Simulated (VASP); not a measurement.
Input of a VASP 6.6.1 run:

Contents of INCAR:

```
SYSTEM = MoS2
PREC     = Accurate       ! precision mode
ENCUT    = 400            ! plane-wave cutoff, eV
EDIFF    = 1E-6           ! SCF threshold, eV
ISMEAR   = 0              ! smearing method
SIGMA    = 0.03           ! smearing width, eV
LREAL    = .False.        ! projectors in reciprocal space
LASPH    = .True.         ! aspherical terms in the spheres
NELM     = 120            ! most SCF steps
ALGO     = Normal         ! electronic algorithm
ISIF     = 2              ! what is computed and relaxed
LWAVE    = .False.        ! write WAVECAR
LCHARG   = .False.        ! write CHGCAR
LDIPOL   = .True.       
IDIPOL   = 3            
DIPOL    = 0.5 0.5 0.285
GGA      = PS             ! functional
NBANDS   = 20             ! bands
GGA_COMPAT= .False.      
NELMDL   = -8
```

KPOINTS

```
Automatic mesh
0
Gamma
  12 12 1
  0 0 0
```

The input POSCAR:

```
MoS2
1.0
    3.1405518147      0.0000000000      0.0000000000
   -1.5702759073      2.7197976534      0.0000000000
    0.0000000000      0.0000000000     30.0399999981
S Mo
2 1
Direct
    0.6666666667      0.3333333333      0.2330751633
    0.6666666667      0.3333333333      0.3368316277
    0.3333333333      0.6666666667      0.2849533955
```

Potentials or basis: VASP PAW PBE potentials, release 64 (S, Mo_sv).

The run is started by

```sh
$ cat potpaw_PBE.64/S/POTCAR potpaw_PBE.64/Mo_sv/POTCAR > POTCAR
$ mpirun -np 1 vasp_std > vasp.out
```

Problem. What does it give for the largest force?

Solution. 0.003 eV/Å.

Problem. What does it give for the band gap on the k mesh?

Solution. 1.81 eV.

Forces on the atoms (eV/Å):
```
S    0.000  0.000 -0.003
S    0.000  0.000  0.003
Mo   0.000  0.000  0.000
```

Caveat: the PAW data sets were made with another functional, which shifts forces and pressure a little.

Run time: the PBEsol single point behind this (3 atoms in its input) took 1.8 min (wall time) on one MPI rank of Intel Xeon 8481C. The host was shared, so the time is rough.
